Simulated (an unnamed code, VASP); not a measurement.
**Two plane-wave programs on LiBeS3**

```
CELL_PARAMETERS angstrom
4.18228 0.00000 0.00000
0.00000 4.18228 0.00000
0.00000 0.00000 4.18228
ATOMIC_POSITIONS crystal
Li 0.50000 0.50000 0.48238
Be 0.00000 0.00000 0.98238
S 0.00000 0.50000 0.00000
S 0.50000 0.00000 0.00000
S 0.00000 0.00000 0.50000
```

Alike in both runs: task single point; functional PBE; k mesh 4 × 4 × 4; occupations gaussian, width 0.1 eV; no spin polarisation.

|  | VASP | unnamed code |
| --- | --- | --- |
| version | VASP 6.6.1 | unnamed code |
| potentials or method | VASP PAW PBE potentials, release 64 (Li_sv, Be, S) | scalar-relativistic, plane waves, PAW |
| plane-wave cutoff (eV) | 520 | 420 |
| valence electrons in the cell | 23 | 23 |

The unnamed code gave:

| Property | Result |
| --- | --- |
| gap on the k mesh at the Fermi level (eV) | none |
| rms of the force components (eV/Å) | 0.204 |

Q: Estimate VASP's values.

A: gap on the k mesh at the Fermi level (eV): none; rms of the force components (eV/Å): 0.207.

Atom by atom the forces differ by 0.003 eV/Å (rms over components). A gap of «none» marks a metal or a gap that the smearing closes.

The k mesh is coarse, so the values compare programs but aren't converged. Noted on VASP's run: the cutoff is under 1.25 times that of the potentials, so the pressure is a little rough.

Cost of the runs:

- unnamed code: 2.2 s of wall time on 1 thread of an AMD EPYC 7R43 (Zen 3), started by `dft run input.yaml --threads 1 --pin off --max-ram 2048MiB --backend cpu --events-out ev --progress --plain --runs-dir out`.

Each run was timed once on a host shared with other jobs, which can slow it. A time includes anything else that the run computed. The unnamed code was a development build. These times show the scale of the cost.
